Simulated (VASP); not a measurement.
# Si4Ru (P-43m) in VASP: relaxation of cell and atoms with PBE

Aim: the relaxation of cell and atoms of Si4Ru with PBE.

Program: VASP 6.6.1. These are calculated values, not measurements. Logs are shortened: lines on timing, memory, paths and dates and some standing lists are left out, and cuts for length are marked.

**1. The cell of the first run**

The structure is cubic, space group P-43m (No. 215). Conventional cell: a = 4.326 Å, b = 4.326 Å, c = 4.326 Å, α = 90.00°, β = 90.00°, γ = 90.00°. Si (site symmetry 3m) has 1 Ru at 1.87 Å within 2.5 Å. Ru (site symmetry -43m) has 4 Si at 1.87 Å within 2.5 Å.

The cell was generated, and may not be a known phase.

**2. Relaxation of cell and atoms, PBE**

INCAR

```
PREC     = Accurate       # precision mode
ENCUT    = 500            # plane-wave cutoff, eV
EDIFF    = 1E-7           # SCF threshold, eV
ISMEAR   = 0              # smearing method
SIGMA    = 0.2            # smearing width, eV
LREAL    = F              # projectors in reciprocal space
LASPH    = T              # aspherical terms in the spheres
NELM     = 120            # most SCF steps
ALGO     = Normal         # electronic algorithm
ISIF     = 3              # what is computed and relaxed
LWAVE    = F              # write WAVECAR
LCHARG   = F              # write CHGCAR
GGA      = PE             # functional
IBRION   = 2              # ionic algorithm
NSW      = 36             # ionic steps
EDIFFG   = -0.08          # ionic threshold
GGA_COMPAT= F            
NELMIN   = 4
```

KPOINTS

```
Automatic mesh
0
Gamma
  4 4 4
```

POSCAR

```
Si4Ru
1.0
    4.3257662200      0.0000000000      0.0000000000
    0.0000000000      4.3257662200      0.0000000000
    0.0000000000      0.0000000000      4.3257662200
Si Ru
4 1
Direct
    0.2500000000      0.2500000000      0.2500000000
    0.7500000000      0.7500000000      0.2500000000
    0.2500000000      0.7500000000      0.7500000000
    0.7500000000      0.2500000000      0.7500000000
    0.0000000000      0.0000000000      0.0000000000
```

Potentials or basis: VASP PAW PBE potentials, release 64 (Si, Ru_pv).

Command:

```sh
$ cat potpaw_PBE.64/Si/POTCAR potpaw_PBE.64/Ru_pv/POTCAR > POTCAR
$ mpirun -np 1 vasp_std > vasp.out
```

OUTCAR:

```text
PREC = Accurate
   ENCUT = 500
   EDIFF = 1E-7
   ISMEAR = 0
   LREAL = F
   LASPH = T
   NELM = 120
   ISIF = 3
   GGA = PE
   IBRION = 2
   NSW = 36
   EDIFFG = -0.08
   NELMIN = 4

 ion  position               nearest neighbor table
   1  0.250  0.250  0.250-   5 1.87   3 3.06   4 3.06   2 3.06   3 3.06   4 3.06   2 3.06   3 3.06
                             3 3.06   2 3.06   4 3.06   4 3.06   2 3.06
   2  0.750  0.750  0.250-   5 1.87   3 3.06   4 3.06   1 3.06   3 3.06   4 3.06   1 3.06   4 3.06
                             4 3.06   1 3.06   3 3.06   3 3.06   1 3.06
   3  0.250  0.750  0.750-   5 1.87   2 3.06   4 3.06   1 3.06   1 3.06   2 3.06   1 3.06   4 3.06
                             1 3.06   2 3.06   4 3.06   2 3.06   4 3.06
   4  0.750  0.250  0.750-   5 1.87   2 3.06   3 3.06   1 3.06   1 3.06   2 3.06   2 3.06   3 3.06
                             2 3.06   1 3.06   3 3.06   1 3.06   3 3.06
   5  0.000  0.000  0.000-   1 1.87   2 1.87   3 1.87   4 1.87

  LATTYP: Found a simple cubic cell.
 ALAT       =     4.3257662200

  Lattice vectors:

 A1 = (   4.3257662200,   0.0000000000,   0.0000000000)
 A2 = (   0.0000000000,   4.3257662200,   0.0000000000)
 A3 = (   0.0000000000,   0.0000000000,   4.3257662200)

Analysis of symmetry for initial positions (statically):
=====================================================================
 Subroutine PRICEL returns:
 Original cell was already a primitive cell.

 Routine SETGRP: Setting up the symmetry group for a
 simple cubic supercell.

 Subroutine GETGRP returns: Found 24 space group operations
 (whereof 24 operations were pure point group operations)
 out of a pool of 48 trial point group operations.

The static configuration has the point symmetry T_d .

Analysis of symmetry for dynamics (positions and initial velocities):
=====================================================================
 Subroutine PRICEL returns:
 Original cell was already a primitive cell.

 Routine SETGRP: Setting up the symmetry group for a
 simple cubic supercell.

 Subroutine GETGRP returns: Found 24 space group operations
 (whereof 24 operations were pure point group operations)
 out of a pool of 48 trial point group operations.

The dynamic configuration has the point symmetry T_d .

 Subroutine INISYM returns: Found 24 space group operations
 (whereof 24 operations are pure point group operations),
 and found     1 'primitive' translations

----------------------------------------------------------------------------------------

                                     Primitive cell

  volume of cell :      80.9448

  direct lattice vectors                    reciprocal lattice vectors
     4.325766220  0.000000000  0.000000000     0.231172918  0.000000000  0.000000000
     0.000000000  4.325766220  0.000000000     0.000000000  0.231172918  0.000000000
     0.000000000  0.000000000  4.325766220     0.000000000  0.000000000  0.231172918

  length of vectors
     4.325766220  4.325766220  4.325766220     0.231172918  0.231172918  0.231172918

  position of ions in fractional coordinates (direct lattice)
     0.250000000  0.250000000  0.250000000
     0.750000000  0.750000000  0.250000000
     0.250000000  0.750000000  0.750000000
     0.750000000  0.250000000  0.750000000
     0.000000000  0.000000000  0.000000000

  ion indices of the primitive-cell ions
   primitive index   ion index
                 1           1
                 2           2
                 3           3
                 4           4
                 5           5

----------------------------------------------------------------------------------------

 KPOINTS: Automatic mesh

Automatic generation of k-mesh.
 Grid dimensions read from file:
 generate k-points for:    4    4    4

 Generating k-lattice:

  Cartesian coordinates                     Fractional coordinates (reciprocal lattice)
     0.057793230  0.000000000  0.000000000     0.250000000  0.000000000  0.000000000
     0.000000000  0.057793230  0.000000000     0.000000000  0.250000000  0.000000000
     0.000000000  0.000000000  0.057793230     0.000000000  0.000000000  0.250000000

  Length of vectors
     0.057793230  0.057793230  0.057793230

  Shift w.r.t. Gamma in fractional coordinates (k-lattice)
     0.000000000  0.000000000  0.000000000

 Subroutine IBZKPT returns following result:
 ===========================================

 Found     10 irreducible k-points:

 Following reciprocal coordinates:
            Coordinates               Weight
  0.000000  0.000000  0.000000      1.000000
  0.250000  0.000000  0.000000      6.000000
  0.500000  0.000000  0.000000      3.000000
  0.250000  0.250000  0.000000     12.000000
  0.500000  0.250000  0.000000     12.000000
  0.500000  0.500000  0.000000      3.000000
  0.250000  0.250000  0.250000      8.000000
  0.500000  0.250000  0.250000     12.000000
  0.500000  0.500000  0.250000      6.000000
  0.500000  0.500000  0.500000      1.000000
   k-points           NKPTS =     10   k-points in BZ     NKDIM =     10   number of bands    NBANDS=     19
   number of dos      NEDOS =    301   number of ions     NIONS =      5
   total plane-waves  NPLWV =  32768
   dimension x,y,z NGX =    32 NGY =   32 NGZ =   32
   dimension x,y,z NGXF=    64 NGYF=   64 NGZF=   64
   ions per type =               4   1
   NGX,Y,Z   is equivalent  to a cutoff of  12.30, 12.30, 12.30 a.u.
   NGXF,Y,Z  is equivalent  to a cutoff of  24.60, 24.60, 24.60 a.u.
 SYSTEM =  unknown system
   PREC   = accura    normal or accurate (medium, high low for compatibility)
   ISTART =      0    job   : 0-new  1-cont  2-samecut
   ICHARG =      2    charge: 1-file 2-atom 10-const
   ISPIN  =      1    spin polarized calculation?
   LNONCOLLINEAR =      F non collinear calculations
   LSORBIT =      F    spin-orbit coupling
   LASPH  =      T    aspherical Exc in radial PAW
   ENCUT  =  500.0 eV  36.75 Ry    6.06 a.u.   7.89  7.89  7.89*2*pi/ulx,y,z
   NELM   =    120;   NELMIN=  4; NELMDL= -5     # of ELM steps
   EDIFF  = 0.1E-06   stopping-criterion for ELM
   LREAL  =      F    real-space projection
   EDIFFG = -.8E-01   stopping-criterion for IOM
   NSW    =     36    number of steps for IOM
   IBRION =      2    ionic relax: 0-MD 1-quasi-New 2-CG
   NFREE  =      1    steps in history (QN), initial steepest desc. (CG)
   ISIF   =      3    stress and relaxation
   ISYM   =      2    0-nonsym 1-usesym 2-fastsym
   POTIM  = 0.5000    time-step for ionic-motion
   TEBEG  =    0.0;   TEEND  =   0.0 temperature during run
   PSTRESS=    0.0 pullay stress
   NELECT =      30.0000    total number of electrons
   NUPDOWN=      -1.0000    fix difference up-down
   EMIN   =  10.00;   EMAX   =-10.00  energy-range for DOS
   EFERMI =   0.00;   METHOD = LEGACY
   ISMEAR =     0;   SIGMA  =   0.20  broadening in eV -4-tet -1-fermi 0-gaus
   EFERMI_NEDOS =   21; number of points for ismear=-14 and -15
   IALGO  =     38    algorithm
   IMIX   =      4    mixing-type and parameters
     AMIX     =   0.40;   BMIX     =  1.00
     AMIX_MAG =   1.60;   BMIX_MAG =  1.00
  volume/ion in A,a.u.               =      16.19       109.25
  Fermi-wavevector in a.u.,A,eV,Ry     =   1.175941  2.222206 18.814643  1.382837
  Thomas-Fermi vector in A             =   2.312313
   LORBIT       =      0    0 simple, 1 ext, 2 COOP (PROOUT), +10 PAW based schemes
   GGA     = PE    functional components
   LHFCALC =     F    Hartree Fock is set to
   AEXX    =    0.0000 exact exchange contribution
   IVDW    =     0    specifies the selected vdW correction
   LEPSILON=     F    determine dielectric tensor
   LRPA    =     F    only Hartree local field effects (RPA)
 conjugate gradient relaxation of ions
 non-spin polarized calculation
 Gauss-broadening in eV      SIGMA  =   0.20
  energy-cutoff  :      500.00
  volume of cell :       80.94
 maximum number of plane-waves:      2103
 NGX is ok and might be reduce to    32

--------------------------------------- Ionic step        1  -------------------------------------------

 number of electron      30.0000016 magnetization

 Free energy of the ion-electron system (eV)
  ---------------------------------------------------
  ext. energy  EPLUGINS =         0.00000000
  ---------------------------------------------------
  free energy    TOTEN  =       -19.98426851 eV

  energy without entropy =      -19.96058703  energy(sigma->0) =      -19.97242777

------------------------ aborting loop because EDIFF is reached ----------------------------------------

  FORCE on cell =-STRESS in cart. coord.  units (eV):
  Direction    XX          YY          ZZ          XY          YZ          ZX
  --------------------------------------------------------------------------------------
  -------------------------------------------------------------------------------------
  Total       28.2915312     28.2915312     28.2915312      0.0000000      0.0000000     -0.0000000
  in kB      559.9869436    559.9869436    559.9869436      0.0000000      0.0000000     -0.0000000
  external PRESSURE =     559.9869436 kB  Pullay stress =       0.0000000 kB
[... 98 lines left out ...]
  FREE ENERGIE OF THE ION-ELECTRON SYSTEM (eV)
  ---------------------------------------------------
  free  energy   TOTEN  =       -22.3643502774 eV

  energy  without entropy=      -22.2449175303  energy(sigma->0) =      -22.30463390

 E-fermi :   3.3858     XC(G=0):  -8.8540

 val. band max:        3.2278256261   @ k =   0.2500   0.2500   0.2500
 cond. band min:       3.3872393934   @ k =   0.2500   0.0000   0.0000
 fundamental gap:      0.1594137674
 Fermi energy:         3.3858084798

 k-point     1 :       0.0000    0.0000    0.0000
  band No.  band energies     occupation
      1     -38.3446      2.00000
      2     -38.3446      2.00000
      3     -38.3446      2.00000
      4      -6.8074      2.00000
      5      -1.9871      2.00000
      6      -1.9871      2.00000
[... 197 lines left out ...]
      6      -2.9523      2.00000
[... 11 lines left out ...]
     18       5.5791      0.00000
     19       7.2817      0.00000

 E-fermi :   5.5863     XC(G=0):  -9.8917

 val. band max:        5.4173621821   @ k =   0.2500   0.2500   0.0000
 cond. band min:       5.6763768113   @ k =   0.0000   0.0000   0.0000
 fundamental gap:      0.2590146291
 Fermi energy:         5.5862837709

 k-point     1 :       0.0000    0.0000    0.0000
  band No.  band energies     occupation
      1     -36.2418      2.00000
      2     -36.2418      2.00000
      3     -36.2418      2.00000
      4      -5.0381      2.00000
      5       0.1875      2.00000
      6       0.1875      2.00000
[... 197 lines left out ...]
      6      -1.3283      2.00000
[... 11 lines left out ...]
     18       9.5475      0.00000
     19      12.2541      0.00000

[... ionic steps 4 to 10 ...]

--------------------------------------- Ionic step       11  -------------------------------------------

 number of electron      29.9999996 magnetization

------------------------ aborting loop because EDIFF is reached ----------------------------------------
[... 73 lines left out ...]
--------------------------------------- Ionic step       13  -------------------------------------------

 number of electron      29.9999989 magnetization

 Free energy of the ion-electron system (eV)
  ---------------------------------------------------
  ext. energy  EPLUGINS =         0.00000000
  ---------------------------------------------------
  free energy    TOTEN  =       -28.44559967 eV

  energy without entropy =      -28.38544873  energy(sigma->0) =      -28.41552420

 E-fermi :   7.9505     XC(G=0): -10.7489

 val. band max:        7.9358691073   @ k =   0.5000   0.2500   0.0000
 cond. band min:       7.9680583938   @ k =   0.2500   0.0000   0.0000
 fundamental gap:      0.0321892865
 Fermi energy:         7.9505359278

 k-point     1 :       0.0000    0.0000    0.0000
  band No.  band energies     occupation
      1     -34.1222      2.00000
      2     -34.1222      2.00000
      3     -34.1222      2.00000
      4      -4.5146      2.00000
      5       2.4291      2.00000
      6       2.4291      2.00000
[... 241 lines left out ...]
  FREE ENERGIE OF THE ION-ELECTRON SYSTEM (eV)
  ---------------------------------------------------
  free  energy   TOTEN  =       -28.4455996692 eV

  energy  without entropy=      -28.3854487339  energy(sigma->0) =      -28.41552420

 reached required accuracy - stopping structural energy minimisation
```

Run time: 3.1 min. Hardware: 1 thread of Intel Xeon (Emerald Rapids), shared host; peak memory 0.19 GiB.

Results:

| Quantity | Value |
| --- | --- |
| Free energy | -28.4456 eV |
| Relaxed volume | 17.23 Å³/atom |
| Relaxed cell | a = 4.417 Å, b = 4.417 Å, c = 4.417 Å, α = 90.00°, β = 90.00°, γ = 90.00° |
| Space group after relaxing (to 0.1 Å) | P-43m (No. 215) |
| Energy gained by relaxing | 1692.3 meV/atom |
| Ionic steps | 13 |
| Pressure after relaxing | 0.4 GPa |
| Band gap on the k mesh | zero (bands 15 and 16 overlap by 1.37 eV) |

The path:
```tsv
step	energy change (eV)	largest force (eV/Å)	pressure (GPa)	volume (Å³)
1	0.0000	13.3324	56.00	80.94
2	-0.7743	0.6768	-11.05	166.97
3	-2.3801	0.6919	-14.22	150.10
4	-4.0781	0.8301	-16.37	135.45
5	-7.5594	0.1047	-12.13	105.87
6	-7.5247	2.7910	2.08	92.85
7	-7.8339	0.9520	-7.59	100.06
8	-7.8423	1.2366	-6.09	98.64
9	-8.3130	0.9534	-2.15	90.49
10	-8.4302	0.4476	2.86	84.58
11	-8.4312	0.5003	2.38	85.04
12	-8.4537	0.2936	-0.46	86.75
13	-8.4613	0.0340	0.42	86.17
```

Final structure:
```yaml
crystal:
  lattice:
    - [4.41685, 0.00000, 0.00000]
    - [0.00000, 4.41685, 0.00000]
    - [0.00000, 0.00000, 4.41685]
  atoms:
    - { symbol: Si, position: [0.29752, 0.29752, 0.29752] }
    - { symbol: Si, position: [0.70248, 0.70248, 0.29752] }
    - { symbol: Si, position: [0.29752, 0.70248, 0.70248] }
    - { symbol: Si, position: [0.70248, 0.29752, 0.70248] }
    - { symbol: Ru, position: [0.00000, 0.00000, 0.00000] }
```

Levels at points of the mesh, in eV from the Fermi level:
| k point | band 11 | band 12 | band 13 | band 14 | band 15 | band 16 | band 17 | band 18 | band 19 |
| --- | --- | --- | --- | --- | --- | --- | --- | --- | --- |
| (0.00, 0.00, 0.00) | -2.37 | -2.37 | -2.37 | -0.26 | -0.26 | 1.90 | 1.90 | 1.90 | 2.46 |
| (0.50, 0.00, 0.00) | -2.31 | -2.08 | -1.67 | -1.67 | -1.05 | -0.68 | -0.68 | 3.00 | 4.48 |
| (0.50, 0.50, 0.00) | -3.10 | -1.62 | -1.47 | -0.58 | 0.05 | 0.05 | 1.66 | 2.28 | 2.28 |
| (0.50, 0.50, 0.50) | -3.76 | -1.41 | -1.41 | -1.32 | -1.32 | -1.32 | 4.24 | 4.24 | 5.87 |

Caveat: the k points lie up to 0.36 Å⁻¹ apart in the final cell, too coarse for converged energies and pressures of a metal.

The gap in the log of VASP goes by the Fermi energy; the results here count the filled bands.